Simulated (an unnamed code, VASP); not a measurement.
# SrSn2O3 in VASP and in the unnamed code

```
Sr Sn O
1.0
     4.66701    0.00000    0.00000
    -2.33351    4.04175    0.00000
     0.00000    0.00000    5.34088
Sr Sn O
1 2 3
Direct
  0.00000 0.00000 0.00000
  0.33333 0.66667 0.37113
  0.66667 0.33333 0.62887
  0.33333 0.66667 0.76171
  0.66667 0.33333 0.23829
  0.00000 0.00000 0.50000
```

Change from the starting cell: species swapped into the Li3PrBi2 type (P-3m1, No. 164).

Alike in both runs: functional PBE; k mesh 6 × 6 × 4; occupations gaussian, width 0.1 eV; no spin polarisation.

The unnamed code relaxed the structure, and its values are those at the end. VASP's run is a single point on that final structure, the one shown.

```csv
,VASP,unnamed code
version,VASP 6.6.1,unnamed code
potentials or method,"VASP PAW PBE potentials, release 64 (Sr_sv, Sn_d, O)","scalar-relativistic, plane waves, PAW"
plane-wave cutoff (eV),520,420
valence electrons in the cell,56,56
```

|  | VASP | unnamed code | unnamed code less VASP |
| --- | --- | --- | --- |
| gap on the k mesh at the Fermi level (eV) | 1.31 | 1.32 | +0.014 |
| least direct gap on the mesh (eV) | 1.31 | 1.32 | +0.014 |
| pressure (GPa) | 0.2 | 0.0 | -0.20 |
| rms of the force components (eV/Å) | 0.023 | 0.004 | -0.0186 |

The functional is the same, so the differences come from potentials, cutoffs and numerics.

Run times:

|  | VASP | unnamed code |
| --- | --- | --- |
| wall time | not given | 145 s |
| run on | 1 core | 1 thread |
| processor | virtual AMD Turin | AMD EPYC (Zen 3) |
| launch command | `mpirun -np 1 vasp_std > vasp.out` | `dft run input.yaml --threads 1 --pin off --max-ram 2560MiB --backend cpu --events-out ev --progress --plain --runs-dir out` |

Each run was timed once on a shared host, so it is rough. The unnamed code's time covers its whole relaxation, of 14 steps. The unnamed code was a development build.
